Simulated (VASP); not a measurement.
# MoS2 in VASP: single point with PBE

Aim: the single point of MoS2 with PBE.

Program: VASP 6.6.1. These are calculated values, not measurements. Logs are shortened: lines on timing, memory, paths and dates and some standing lists are left out, and cuts for length are marked.

## 1. The cell of the first run

The cell holds a slab with vacuum, 6 atoms: a = 3.179 Å, b = 5.518 Å, c = 18.841 Å, α = 90.13°, β = 88.99°, γ = 90.00°.

## 2. Single point, PBE

INCAR reads:

```
  PREC = Accurate
  ENCUT = 520
  EDIFF = 1E-6
  ISMEAR = 0
  SIGMA = 0.1
  LREAL = False
  LASPH = True
  NELM = 100
  ALGO = Normal
  ISIF = 2
  LWAVE = False
  LCHARG = False
  GGA = PE
  NBANDS = 35
```

KPOINTS reads:

```
Automatic mesh
0
Gamma
  4 4 1
```

POSCAR reads:

```
MoS2
1.0
    1.5891971202     -2.7526150864     -0.0284873621
   -4.7786394058     -2.7595149532      0.0067979407
    0.0982340437     -0.1324979087    -18.8400084128
Mo S
2 4
Direct
   -0.0000300225      0.6666239252      0.9999989405
    0.4999862090      0.1666230645      1.0000013131
    0.4913082868      0.5006607279      0.0829492879
    0.9913393301      0.0006531140      0.0829522632
    0.5086841293      0.4993815802      0.9170481606
    1.0087120674      0.9993909216      0.9170500346
```

Potentials or basis: VASP PAW PBE potentials, release 64 (Mo_sv, S).

The run is started by

```bash
$ cat potpaw_PBE.64/Mo_sv/POTCAR potpaw_PBE.64/S/POTCAR > POTCAR
$ mpirun -np 1 vasp_std > vasp.out
```

OUTCAR:

```text
PREC = Accurate
   ENCUT = 520
   EDIFF = 1E-6
   ISMEAR = 0
   LREAL = False
   LASPH = True
   NELM = 100
   ISIF = 2
   GGA = PE

 ion  position               nearest neighbor table
   1  1.000  0.667  1.000-   3 2.41   3 2.41   5 2.41   5 2.41   6 2.41   4 2.41   2 3.18   2 3.18
                             2 3.18   2 3.18
   2  0.500  0.167  0.000-   6 2.41   4 2.41   4 2.41   6 2.41   5 2.41   3 2.41   1 3.18   1 3.18
                             1 3.18   1 3.18
   3  0.491  0.501  0.083-   1 2.41   1 2.41   2 2.41
   4  0.991  0.001  0.083-   2 2.41   2 2.41   1 2.41
   5  0.509  0.499  0.917-   1 2.41   1 2.41   2 2.41
   6  0.009  0.999  0.917-   2 2.41   2 2.41   1 2.41

  LATTYP: Found a triclinic cell.
 ALAT       =    19.7776640018
 B/A-ratio  =     0.1607146734
 C/A-ratio  =     0.2790109492
 COS(alpha) =     0.0000848839
 COS(beta)  =     0.0021518504
 COS(gamma) =     0.3046069588

  Lattice vectors:

 A1 = (  -3.0801601967,   5.3727322641, -18.7830336886)
 A2 = (  -1.5891971202,   2.7526150864,   0.0284873621)
 A3 = (   4.7786394058,   2.7595149532,  -0.0067979407)

Analysis of symmetry for initial positions (statically):
=====================================================================
 Subroutine PRICEL returns:
 Original cell was already a primitive cell.

 Routine SETGRP: Setting up the symmetry group for a
 triclinic supercell.

 Subroutine GETGRP returns: Found  1 space group operations
 (whereof  1 operations were pure point group operations)
 out of a pool of  2 trial point group operations.

The static configuration has the point symmetry C_1 .

Analysis of symmetry for dynamics (positions and initial velocities):
=====================================================================
 Subroutine PRICEL returns:
 Original cell was already a primitive cell.

 Routine SETGRP: Setting up the symmetry group for a
 triclinic supercell.

 Subroutine GETGRP returns: Found  1 space group operations
 (whereof  1 operations were pure point group operations)
 out of a pool of  2 trial point group operations.

The dynamic configuration has the point symmetry C_1 .

 Subroutine INISYM returns: Found  1 space group operations
 (whereof  1 operations are pure point group operations),
 and found     1 'primitive' translations

----------------------------------------------------------------------------------------

                                     Primitive cell

  volume of cell :     330.4119

  direct lattice vectors                    reciprocal lattice vectors
     1.589197120 -2.752615086 -0.028487362     0.157349612 -0.272474860  0.002736699
    -4.778639406 -2.759514953  0.006797941    -0.156942033 -0.090607172 -0.000181093
     0.098234044 -0.132497909-18.840008413    -0.000294552  0.000379307 -0.053082736

  length of vectors
     3.178560811  5.518184807 18.840730416     0.314656860  0.181219464  0.053084908

  position of ions in fractional coordinates (direct lattice)
     0.999969978  0.666623925  0.999998940
     0.499986209  0.166623065  0.000001313
     0.491308287  0.500660728  0.082949288
     0.991339330  0.000653114  0.082952263
     0.508684129  0.499381580  0.917048161
     0.008712067  0.999390922  0.917050035

  ion indices of the primitive-cell ions
   primitive index   ion index
                 1           1
                 2           2
                 3           3
                 4           4
                 5           5
                 6           6

----------------------------------------------------------------------------------------

 KPOINTS: Automatic mesh

Automatic generation of k-mesh.
 Grid dimensions read from file:
 generate k-points for:    4    4    1

 Generating k-lattice:

  Cartesian coordinates                     Fractional coordinates (reciprocal lattice)
     0.039337403 -0.068118715  0.000684175     0.250000000 -0.000000000  0.000000000
    -0.039235508 -0.022651793 -0.000045273    -0.000000000  0.250000000 -0.000000000
    -0.000294552  0.000379307 -0.053082736     0.000000000 -0.000000000  1.000000000

  Length of vectors
     0.078664215  0.045304866  0.053084908

  Shift w.r.t. Gamma in fractional coordinates (k-lattice)
     0.000000000  0.000000000  0.000000000

 Subroutine IBZKPT returns following result:
 ===========================================

 Found     10 irreducible k-points:

 Following reciprocal coordinates:
            Coordinates               Weight
  0.000000  0.000000  0.000000      1.000000
  0.250000 -0.000000  0.000000      2.000000
  0.500000 -0.000000  0.000000      1.000000
 -0.000000  0.250000 -0.000000      2.000000
  0.250000  0.250000  0.000000      2.000000
  0.500000  0.250000  0.000000      2.000000
 -0.250000  0.250000  0.000000      2.000000
 -0.000000  0.500000 -0.000000      1.000000
  0.250000  0.500000  0.000000      2.000000
  0.500000  0.500000  0.000000      1.000000
   k-points           NKPTS =     10   k-points in BZ     NKDIM =     10   number of bands    NBANDS=     35
   number of dos      NEDOS =    301   number of ions     NIONS =      6
   total plane-waves  NPLWV = 141120
   dimension x,y,z NGX =    24 NGY =   42 NGZ =  140
   dimension x,y,z NGXF=    48 NGYF=   84 NGZF=  280
   ions per type =               2   4
   NGX,Y,Z   is equivalent  to a cutoff of  12.55, 12.65, 12.35 a.u.
   NGXF,Y,Z  is equivalent  to a cutoff of  25.11, 25.31, 24.71 a.u.
 SYSTEM =  unknown system
   PREC   = accura    normal or accurate (medium, high low for compatibility)
   ISTART =      0    job   : 0-new  1-cont  2-samecut
   ICHARG =      2    charge: 1-file 2-atom 10-const
   ISPIN  =      1    spin polarized calculation?
   LNONCOLLINEAR =      F non collinear calculations
   LSORBIT =      F    spin-orbit coupling
   LASPH  =      T    aspherical Exc in radial PAW
   ENCUT  =  520.0 eV  38.22 Ry    6.18 a.u.   5.91 10.26 35.03*2*pi/ulx,y,z
   NELM   =    100;   NELMIN=  2; NELMDL= -5     # of ELM steps
   EDIFF  = 0.1E-05   stopping-criterion for ELM
   LREAL  =      F    real-space projection
   EDIFFG = 0.1E-04   stopping-criterion for IOM
   NSW    =      0    number of steps for IOM
   IBRION =     -1    ionic relax: 0-MD 1-quasi-New 2-CG
   NFREE  =      0    steps in history (QN), initial steepest desc. (CG)
   ISIF   =      2    stress and relaxation
   ISYM   =      2    0-nonsym 1-usesym 2-fastsym
   POTIM  = 0.5000    time-step for ionic-motion
   TEBEG  =    0.0;   TEEND  =   0.0 temperature during run
   PSTRESS=    0.0 pullay stress
   NELECT =      52.0000    total number of electrons
   NUPDOWN=      -1.0000    fix difference up-down
   EMIN   =  10.00;   EMAX   =-10.00  energy-range for DOS
   EFERMI =   0.00;   METHOD = LEGACY
   ISMEAR =     0;   SIGMA  =   0.10  broadening in eV -4-tet -1-fermi 0-gaus
   EFERMI_NEDOS =   21; number of points for ismear=-14 and -15
   IALGO  =     38    algorithm
   IMIX   =      4    mixing-type and parameters
     AMIX     =   0.40;   BMIX     =  1.00
     AMIX_MAG =   1.60;   BMIX_MAG =  1.00
  volume/ion in A,a.u.               =      55.07       371.62
  Fermi-wavevector in a.u.,A,eV,Ry     =   0.883875  1.670281 10.629341  0.781235
  Thomas-Fermi vector in A             =   2.004699
   LORBIT       =      0    0 simple, 1 ext, 2 COOP (PROOUT), +10 PAW based schemes
   GGA     = PE    functional components
   LHFCALC =     F    Hartree Fock is set to
   AEXX    =    0.0000 exact exchange contribution
   IVDW    =     0    specifies the selected vdW correction
   LEPSILON=     F    determine dielectric tensor
   LRPA    =     F    only Hartree local field effects (RPA)
 non-spin polarized calculation
 Gauss-broadening in eV      SIGMA  =   0.10
  energy-cutoff  :      520.00
  volume of cell :      330.41
 maximum number of plane-waves:      8944
   NGX = 11   NGY = 21   NGZ = 71

 number of electron      52.0000007 magnetization

 Free energy of the ion-electron system (eV)
  ---------------------------------------------------
  ext. energy  EPLUGINS =         0.00000000
  ---------------------------------------------------
  free energy    TOTEN  =       -43.74261137 eV

  energy without entropy =      -43.74261137  energy(sigma->0) =      -43.74261137

 E-fermi :  -1.3238     XC(G=0):  -4.0558

 val. band max:       -1.7846329534   @ k =   0.0000   0.0000   0.0000
 cond. band min:       0.0738875107   @ k =   0.2500  -0.0000   0.0000
 fundamental gap:      1.8585204641
 Fermi energy:        -1.3238080969

 k-point     1 :       0.0000    0.0000    0.0000
  band No.  band energies     occupation
      1     -62.6414      2.00000
      2     -62.6042      2.00000
      3     -36.9507      2.00000
      4     -36.7796      2.00000
      5     -36.7054      2.00000
      6     -36.6571      2.00000
[... 27 lines left out ...]
     34       2.5409      0.00000
     35       3.5901      0.00000

 k-point     2 :       0.2500   -0.0000    0.0000
  band No.  band energies     occupation
      1     -62.6265      2.00000
      2     -62.6002      2.00000
      3     -36.8869      2.00000
      4     -36.7721      2.00000
      5     -36.7500      2.00000
      6     -36.7168      2.00000
[... 27 lines left out ...]
     34       2.9712      0.00000
     35       4.5521      0.00000

 k-point     3 :       0.5000   -0.0000    0.0000
  band No.  band energies     occupation
      1     -62.6038      2.00000
      2     -62.6038      2.00000
      3     -36.8769      2.00000
      4     -36.8769      2.00000
      5     -36.7371      2.00000
      6     -36.7371      2.00000
[... 27 lines left out ...]
     34       2.8303      0.00000
     35       5.7584      0.00000
[... 191 lines left out ...]
 k-point     9 :       0.2500    0.5000    0.0000
  band No.  band energies     occupation
      1     -62.6134      2.00000
      2     -62.6133      2.00000
      3     -36.8373      2.00000
      4     -36.8372      2.00000
      5     -36.7238      2.00000
      6     -36.7237      2.00000
[... 27 lines left out ...]
     34       2.4946      0.00000
     35       5.5352      0.00000

 k-point    10 :       0.5000    0.5000    0.0000
  band No.  band energies     occupation
      1     -62.6038      2.00000
      2     -62.6038      2.00000
      3     -36.9458      2.00000
      4     -36.9458      2.00000
      5     -36.7048      2.00000
      6     -36.7048      2.00000
[... 27 lines left out ...]
     34       2.5295      0.00000
     35       4.3945      0.00000

------------------------ aborting loop because EDIFF is reached ----------------------------------------

  FORCE on cell =-STRESS in cart. coord.  units (eV):
  Direction    XX          YY          ZZ          XY          YZ          ZX
  --------------------------------------------------------------------------------------
  -------------------------------------------------------------------------------------
  Total        0.0150983      0.0169403     -0.0845038     -0.0087847      0.0011841     -0.0018800
  in kB        0.0732123      0.0821440     -0.4097613     -0.0425974      0.0057416     -0.0091161
  external PRESSURE =      -0.0848016 kB  Pullay stress =       0.0000000 kB

 VOLUME and BASIS-vectors are now :
 -----------------------------------------------------------------------------
  energy-cutoff  :      520.00
  volume of cell :      330.41
      direct lattice vectors                 reciprocal lattice vectors
     1.589197120 -2.752615086 -0.028487362     0.157349612 -0.272474860  0.002736699
    -4.778639406 -2.759514953  0.006797941    -0.156942033 -0.090607172 -0.000181093
     0.098234044 -0.132497909-18.840008413    -0.000294552  0.000379307 -0.053082736

 POSITION                                       TOTAL-FORCE (eV/Angst)
 -----------------------------------------------------------------------------------
     -1.49817     -4.72459    -18.86394        -0.000837     -0.002201      0.000043
     -0.00165     -1.83607     -0.01314        -0.000777     -0.002312      0.000135
     -1.60354     -2.74495     -1.57336         0.000922      0.000864      0.005397
      1.58046     -2.74157     -1.59106         0.000469      0.001257      0.005868
     -1.48788     -2.89977    -17.28829         0.000089      0.000915     -0.005831
     -4.67180     -2.90332    -17.27068         0.000134      0.001476     -0.005612
 -----------------------------------------------------------------------------------
    total drift:                               -0.000035     -0.000035      0.000004

  FREE ENERGIE OF THE ION-ELECTRON SYSTEM (eV)
  ---------------------------------------------------
  free  energy   TOTEN  =       -43.7426113666 eV

  energy  without entropy=      -43.7426113666  energy(sigma->0) =      -43.74261137
```

Wall time 2.6 min (1 thread of Intel Xeon Platinum 8488C (Sapphire Rapids), shared host); peak memory 0.38 GiB.

Results:

```
Free energy            : -43.7426 eV
Largest force          : 0.006 eV/Å
Band gap on the k mesh : 1.86 eV
```

Forces on the atoms (eV/Å):
```
Mo  -0.001 -0.002  0.000
Mo  -0.001 -0.002  0.000
S    0.001  0.001  0.005
S    0.000  0.001  0.006
S    0.000  0.001 -0.006
S    0.000  0.001 -0.006
```

Levels at points of the mesh, in eV from the valence-band top:
| k point | band 24 | band 25 | band 26 | band 27 | band 28 | band 29 |
| --- | --- | --- | --- | --- | --- | --- |
| (0.00, 0.00, 0.00) | -0.95 | -0.63 | 0.00 | 2.26 | 2.76 | 2.76 |
| (0.50, 0.00, 0.00) | -1.63 | -0.52 | -0.52 | 2.19 | 2.19 | 2.84 |
| (0.00, 0.50, 0.00) | -1.33 | -0.71 | -0.71 | 2.18 | 2.18 | 2.38 |
| (0.50, 0.50, 0.00) | -0.97 | -0.62 | -0.62 | 2.26 | 2.26 | 2.77 |

Caveat: the k points lie up to 0.49 Å⁻¹ apart; there is no dipole correction, which matters where the two faces differ.
